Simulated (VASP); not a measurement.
# Ti2C (R-3m) in VASP: notebook, part 2 of 2

VASP 6.6.1. The steps go on from the part before.

## 3. Single point, PBEsol (biaxial strain in the a-b plane: -3.0 %)

INCAR

```
  ALGO = Normal
  EDIFF = 1E-6
  ENCUT = 520
  GGA = PS
  ISIF = 2
  ISMEAR = 0
  LASPH = True
  LCHARG = False
  LREAL = False
  LWAVE = False
  NBANDS = 68
  NELM = 60
  PREC = Accurate
  SIGMA = 0.1
```

KPOINTS

```
k-points
0
Gamma
  8 8 8
```

POSCAR

```
Ti2C
1.0
    0.0000000000      4.1463327820      4.1463327820
    4.1463327820      0.0000000000      4.1463327820
    4.2831190182      4.2831190182     -0.1367862361
Ti C
8 4
Direct
    0.8602046141      0.3798355485      0.3801242889
    0.3798355485      0.3798355485      0.3801242889
    0.3809434887      0.3809434887      0.8571695339
    0.8701644515      0.3897953859      0.8698757111
    0.8701644515      0.8701644515      0.8698757111
    0.3897953859      0.8701644515      0.8698757111
    0.8690565113      0.8690565113      0.3928304661
    0.3798355485      0.8602046141      0.3801242889
    0.6250000000      0.6250000000      0.6250000000
    0.1250000000      0.6250000000      0.6250000000
    0.6250000000      0.6250000000      0.1250000000
    0.6250000000      0.1250000000      0.6250000000
```

Potentials or basis: VASP PAW PBE potentials, release 64 (Ti_sv, C).

Command:

```bash
$ cat potpaw_PBE.64/Ti_sv/POTCAR potpaw_PBE.64/C/POTCAR > POTCAR
$ mpirun -np 1 vasp_std > vasp.out
```

OUTCAR:

```text
EDIFF = 1E-6
   ENCUT = 520
   GGA = PS
   ISIF = 2
   ISMEAR = 0
   LASPH = True
   LREAL = False
   NELM = 60
   PREC = Accurate

 ion  position               nearest neighbor table
   1  0.860  0.380  0.380-  12 2.07   9 2.07  11 2.07   8 2.82   2 2.82   3 2.90
   2  0.380  0.380  0.380-  10 2.07  12 2.07  11 2.07   8 2.82   1 2.82   3 2.90
   3  0.381  0.381  0.857-   9 2.06  10 2.06  12 2.06   8 2.90   1 2.90   2 2.90
   4  0.870  0.390  0.870-  10 2.07   9 2.07  11 2.07   6 2.82   5 2.82   7 2.90
   5  0.870  0.870  0.870-  10 2.07  12 2.07  11 2.07   6 2.82   4 2.82   7 2.90
   6  0.390  0.870  0.870-  12 2.07   9 2.07  11 2.07   5 2.82   4 2.82   7 2.90
   7  0.869  0.869  0.393-   9 2.06  10 2.06  12 2.06   6 2.90   4 2.90   5 2.90
   8  0.380  0.860  0.380-  10 2.07   9 2.07  11 2.07   2 2.82   1 2.82   3 2.90
   9  0.625  0.625  0.625-   3 2.06   7 2.06   4 2.07   6 2.07   1 2.07   8 2.07
  10  0.125  0.625  0.625-   3 2.06   7 2.06   4 2.07   8 2.07   2 2.07   5 2.07
  11  0.625  0.625  0.125-   2 2.07   5 2.07   4 2.07   1 2.07   6 2.07   8 2.07
  12  0.625  0.125  0.625-   3 2.06   7 2.06   6 2.07   1 2.07   2 2.07   5 2.07
[... 1918 lines left out ...]

 [... further k-points ...]

------------------------ aborting loop because EDIFF is reached ----------------------------------------

  FORCE on cell =-STRESS in cart. coord.  units (eV):
  Direction    XX          YY          ZZ          XY          YZ          ZX
  --------------------------------------------------------------------------------------
  -------------------------------------------------------------------------------------
  Total        7.6555741      7.6555741      7.6555741     -4.1111150      4.1111150      4.1111150
  in kB       81.9765891     81.9765891     81.9765891    -44.0221965     44.0221965     44.0221965
  external PRESSURE =      81.9765891 kB  Pullay stress =       0.0000000 kB

 VOLUME and BASIS-vectors are now :
 -----------------------------------------------------------------------------
  energy-cutoff  :      520.00
  volume of cell :      149.62
      direct lattice vectors                 reciprocal lattice vectors
     0.000000000  4.146332782  4.146332782    -0.118693187  0.122483788  0.118693187
     4.146332782  0.000000000  4.146332782     0.122483788 -0.118693187  0.118693187
     4.283119018  4.283119018 -0.136786236     0.114902587  0.114902587 -0.114902587

 POSITION                                       TOTAL-FORCE (eV/Angst)
 -----------------------------------------------------------------------------------
      3.20304      5.19481      5.08962        -0.161679      0.239092      0.161679
      3.20304      3.20304      3.09785        -0.161679     -0.161679     -0.239092
      5.25088      5.25088      3.04179         0.031558      0.031558     -0.031558
      5.34200      7.33377      5.10523        -0.239092      0.161679     -0.161679
      7.33377      7.33377      7.09700         0.161679      0.161679      0.239092
      7.33377      5.34200      5.10523         0.161679     -0.239092     -0.161679
      5.28594      5.28594      7.15306        -0.031558     -0.031558      0.031558
      5.19481      3.20304      5.08962         0.239092     -0.161679      0.161679
      5.26841      5.26841      5.09742        -0.000000     -0.000000     -0.000000
      5.26841      3.19524      3.02426        -0.000000     -0.000000     -0.000000
      3.12685      3.12685      5.16582        -0.000000     -0.000000     -0.000000
      3.19524      5.26841      3.02426        -0.000000     -0.000000     -0.000000
 -----------------------------------------------------------------------------------
    total drift:                                0.000000      0.000000     -0.000000

  FREE ENERGIE OF THE ION-ELECTRON SYSTEM (eV)
  ---------------------------------------------------
  free  energy   TOTEN  =      -113.4844912056 eV

  energy  without entropy=     -113.4648867211  energy(sigma->0) =     -113.47468896
```

OSZICAR:

```text
N       E                     dE             d eps       ncg     rms          rms(c)
DAV:   1     0.168471723290E+04    0.16847E+04   -0.54237E+04  8920   0.207E+03
DAV:   2     0.147014993611E+03   -0.15377E+04   -0.14976E+04  8840   0.649E+02
DAV:   3    -0.109735459428E+03   -0.25675E+03   -0.24788E+03 13216   0.224E+02
DAV:   4    -0.142852957063E+03   -0.33117E+02   -0.32677E+02 12888   0.745E+01
DAV:   5    -0.145278849452E+03   -0.24259E+01   -0.24221E+01 13896   0.174E+01    0.455E+01
DAV:   6    -0.112569338829E+03    0.32710E+02   -0.24234E+02 11892   0.771E+01    0.120E+01
DAV:   7    -0.113375239745E+03   -0.80590E+00   -0.25144E+01 12088   0.210E+01    0.830E+00
DAV:   8    -0.113444452875E+03   -0.69213E-01   -0.20847E+00 13208   0.628E+00    0.419E+00
DAV:   9    -0.113530131579E+03   -0.85679E-01   -0.11179E+00 13704   0.841E+00    0.199E+00
DAV:  10    -0.113490425994E+03    0.39706E-01   -0.31551E-01 12316   0.434E+00    0.118E+00
DAV:  11    -0.113482481002E+03    0.79450E-02   -0.11895E-01 12144   0.175E+00    0.343E-01
DAV:  12    -0.113484367374E+03   -0.18864E-02   -0.71827E-03 13792   0.451E-01    0.113E-01
DAV:  13    -0.113484487149E+03   -0.11978E-03   -0.11893E-03 13224   0.156E-01    0.415E-02
DAV:  14    -0.113484491524E+03   -0.43746E-05   -0.13012E-04 12384   0.587E-02    0.151E-02
DAV:  15    -0.113484490794E+03    0.73021E-06   -0.14393E-05 10888   0.205E-02    0.541E-03
DAV:  16    -0.113484491206E+03   -0.41189E-06   -0.37394E-06  7424   0.135E-02
   1 F= -.11348449E+03 E0= -.11347469E+03  d E =-.196045E-01
```

stdout:

```text
POSCAR found type information on POSCAR TiC
 POSCAR found :  2 types and      12 ions
 scaLAPACK will be used
 -----------------------------------------------------------------------------
|                                                                             |
|                                                                             |
|     You enforced a specific xc type in the INCAR file but a different       |
|     I HOPE YOU KNOW WHAT YOU ARE DOING!                                     |
|                                                                             |
 -----------------------------------------------------------------------------

 LDA part: xc-table for (Slater+PW92), standard interpolation
 POSCAR, INCAR and KPOINTS ok, starting setup
 FFT: planning ... GRIDC
 FFT: planning ... GRID_SOFT
 FFT: planning ... GRID
 WAVECAR not read
 entering main loop
```

Run time: 11 min. Hardware: 1 thread of Intel Xeon 6975P-C (Granite Rapids), shared host; peak memory 0.62 GiB.

What came out:

```yaml
Free_energy: -113.4845 eV
Pressure: 8.2 GPa
Largest_force: 0.331 eV/Å
Band_gap_on_the_k_mesh: zero (bands 56 and 57 overlap by 0.50 eV)
```

Forces in eV/Å, atoms in the order of the input:
```
Ti  -0.162  0.239  0.162
Ti  -0.162 -0.162 -0.239
Ti   0.032  0.032 -0.032
Ti  -0.239  0.162 -0.162
Ti   0.162  0.162  0.239
Ti   0.162 -0.239 -0.162
Ti  -0.032 -0.032  0.032
Ti   0.239 -0.162  0.162
C    0.000  0.000  0.000
C    0.000  0.000  0.000
C    0.000  0.000  0.000
C    0.000  0.000  0.000
```

Caveat: the cell differs from its parent crystal (biaxial strain in the a-b plane: -3.0 %); the cell stands under pressure; the PAW data sets were made with another functional, which shifts forces and pressure a little.

## 4. Single point, PBEsol (biaxial strain in the a-b plane: +3.0 %)

INCAR

```
PREC = Accurate ; ENCUT = 520
EDIFF = 1E-6 ; ISMEAR = 0
SIGMA = 0.1 ; LREAL = False
LASPH = True ; NELM = 80
ALGO = Normal ; ISIF = 2
LWAVE = False ; LCHARG = True
GGA = PS ; LELF = True
LVHAR = True ; NBANDS = 68
```

KPOINTS

```
regular mesh
0
Gamma
  8 8 8
```

POSCAR

```
Ti2C
1.0
    0.0000000000      4.4028069748      4.4028069748
    4.4028069748      0.0000000000      4.4028069748
    4.2660207386      4.2660207386      0.1367862361
Ti C
8 4
Direct
    0.8541730447      0.3820655878      0.3816957797
    0.3820655878      0.3820655878      0.3816957797
    0.3808175125      0.3808175125      0.8575474624
    0.8679344122      0.3958269553      0.8683042203
    0.8679344122      0.8679344122      0.8683042203
    0.3958269553      0.8679344122      0.8683042203
    0.8691824875      0.8691824875      0.3924525376
    0.3820655878      0.8541730447      0.3816957797
    0.6250000000      0.6250000000      0.6250000000
    0.1250000000      0.6250000000      0.6250000000
    0.6250000000      0.6250000000      0.1250000000
    0.6250000000      0.1250000000      0.6250000000
```

Command:

```bash
$ cat potpaw_PBE.64/Ti_sv/POTCAR potpaw_PBE.64/C/POTCAR > POTCAR
$ mpirun -np 1 vasp_std > vasp.out
```

Wall time 15 min (1 thread of AMD EPYC 9R45 (Zen 5), shared host); peak memory 0.61 GiB.

Results (log left out):

* Free energy: -113.5405 eV
* Pressure: -6.1 GPa
* Largest force: 0.262 eV/Å
* Band gap on the k mesh: zero (bands 56 and 57 overlap by 0.39 eV)

Forces on the atoms (eV/Å):
```
Ti   0.119 -0.200 -0.119
Ti   0.119  0.119  0.200
Ti   0.022  0.022 -0.022
Ti   0.200 -0.119  0.119
Ti  -0.119 -0.119 -0.200
Ti  -0.119  0.200  0.119
Ti  -0.022 -0.022  0.022
Ti  -0.200  0.119 -0.119
C    0.000  0.000  0.000
C    0.000  0.000  0.000
C    0.000  0.000  0.000
C    0.000  0.000  0.000
```

Stress tensor (GPa, compression positive):
```
-6.12  3.64 -3.64
 3.64 -6.12 -3.64
-3.64 -3.64 -6.12
```

Levels at points of the mesh, in eV from the Fermi level:
| k point | band 54 | band 55 | band 56 | band 57 | band 58 | band 59 |
| --- | --- | --- | --- | --- | --- | --- |
| (0.00, 0.00, 0.00) | -0.73 | -0.48 | 0.27 | 0.55 | 0.55 | 0.99 |
| (0.50, 0.00, 0.00) | -0.69 | -0.63 | -0.29 | 0.31 | 0.58 | 0.64 |
| (0.50, 0.50, 0.00) | -0.60 | -0.49 | -0.47 | 0.30 | 0.40 | 0.46 |
| (0.00, 0.00, 0.50) | -0.62 | -0.62 | -0.14 | 0.54 | 0.71 | 0.71 |

Caveat: the cell differs from its parent crystal (biaxial strain in the a-b plane: +3.0 %); the cell stands under tension; the PAW data sets were made with another functional, which shifts forces and pressure a little.

## 5. Single point, PBEsol (biaxial strain in the a-b plane: +3.0 %, then relaxed in part)

INCAR

```
SYSTEM = Ti2C
PREC = Accurate
ENCUT = 520
EDIFF = 1E-6
ISMEAR = 0
SIGMA = 0.1
LREAL = .FALSE.
LASPH = .TRUE.
NELM = 80
ALGO = Normal
ISIF = 2
LWAVE = .FALSE.
LCHARG = .FALSE.
GGA = PS
NBANDS = 68
```

KPOINTS

```
regular mesh
0
G
  8 8 8
  0 0 0
```

POSCAR

```
Ti2C
1.0
    0.0000000000      4.4028069748      4.4028069748
    4.4028069748      0.0000000000      4.4028069748
    4.2801389834      4.2801389834      0.1226679914
Ti C
8 4
Direct
    0.8509216885      0.3832546780      0.3825689555
    0.3832546780      0.3832546780      0.3825689555
    0.3806130490      0.3806130490      0.8581608529
    0.8667453220      0.3990783115      0.8674310445
    0.8667453220      0.8667453220      0.8674310445
    0.3990783115      0.8667453220      0.8674310445
    0.8693869510      0.8693869510      0.3918391471
    0.3832546780      0.8509216885      0.3825689555
    0.6250000000      0.6250000000      0.6250000000
    0.1250000000      0.6250000000      0.6250000000
    0.6250000000      0.6250000000      0.1250000000
    0.6250000000      0.1250000000      0.6250000000
```

Command:

```bash
$ cat potpaw_PBE.64/Ti_sv/POTCAR potpaw_PBE.64/C/POTCAR > POTCAR
$ mpirun -np 1 vasp_std > vasp.out
```

Wall time 15 min (1 thread of AMD EPYC 9R45 (Zen 5), shared host); peak memory 0.62 GiB.

It converged, with:

```yaml
Free_energy: -113.5561 eV
Pressure: -5.9 GPa
Largest_force: 0.024 eV/Å
Band_gap_on_the_k_mesh: zero (bands 56 and 57 overlap by 0.41 eV)
```

Forces on the atoms (eV/Å):
```
Ti  -0.014  0.014  0.014
Ti  -0.014 -0.014 -0.014
Ti   0.014  0.014 -0.014
Ti  -0.014  0.014 -0.014
Ti   0.014  0.014  0.014
Ti   0.014 -0.014 -0.014
Ti  -0.014 -0.014  0.014
Ti   0.014 -0.014  0.014
C    0.000  0.000  0.000
C    0.000  0.000  0.000
C    0.000  0.000  0.000
C    0.000  0.000  0.000
```

Stress tensor (GPa, compression positive):
```
-5.94  3.05 -3.05
 3.05 -5.94 -3.05
-3.05 -3.05 -5.94
```

Levels at points of the mesh, in eV from the Fermi level:
```csv
k point,band 52,band 53,band 54,band 55,band 56,band 57,band 58,band 59,band 60,band 61
"(0.00, 0.00, 0.00)",-1.51,-0.70,-0.70,-0.45,0.30,0.59,0.59,0.95,1.09,1.09
"(0.50, 0.00, 0.00)",-0.78,-0.77,-0.67,-0.63,-0.29,0.37,0.57,0.68,0.89,0.90
"(0.50, 0.50, 0.00)",-0.63,-0.61,-0.58,-0.49,-0.47,0.30,0.42,0.52,0.58,0.65
"(0.00, 0.00, 0.50)",-0.81,-0.74,-0.62,-0.62,-0.17,0.56,0.71,0.71,0.74,0.74
```

Caveat: the cell differs from its parent crystal (biaxial strain in the a-b plane: +3.0 %, then relaxed in part); the cell stands under tension; the PAW data sets were made with another functional, which shifts forces and pressure a little.

## 6. Summary

```csv
cell,gap on the mesh (eV),pressure (GPa),largest force (eV/Å)
"a = 5.864, b = 5.864, c = 6.042 Å, angles 61.0, 61.0, 60.0°, 12 atoms, atomic positions A",none,8.0,0.03
"a = 5.864, b = 5.864, c = 6.059 Å, angles 61.1, 61.1, 60.0°, 12 atoms, atomic positions B",none,8.2,0.33
"a = 6.227, b = 6.227, c = 6.035 Å, angles 58.9, 58.9, 60.0°, 12 atoms, atomic positions C",none,-6.1,0.26
"a = 6.227, b = 6.227, c = 6.054 Å, angles 59.1, 59.1, 60.0°, 12 atoms, atomic positions D",none,-5.9,0.02
```

Alike in all rows: task single point; level PBEsol; potentials or basis VASP PAW PBE potentials, release 64 (Ti_sv, C); no spin polarisation; k mesh 8 × 8 × 8; cutoff (eV) 520; smearing gaussian 0.1 eV.

Caveats: the PAW data sets were made with another functional, which shifts forces and pressure a little; the cell stands under pressure (at least some runs); the cell stands under tension (at least some runs).

Absolute energies hang on the potentials; compare differences alone.
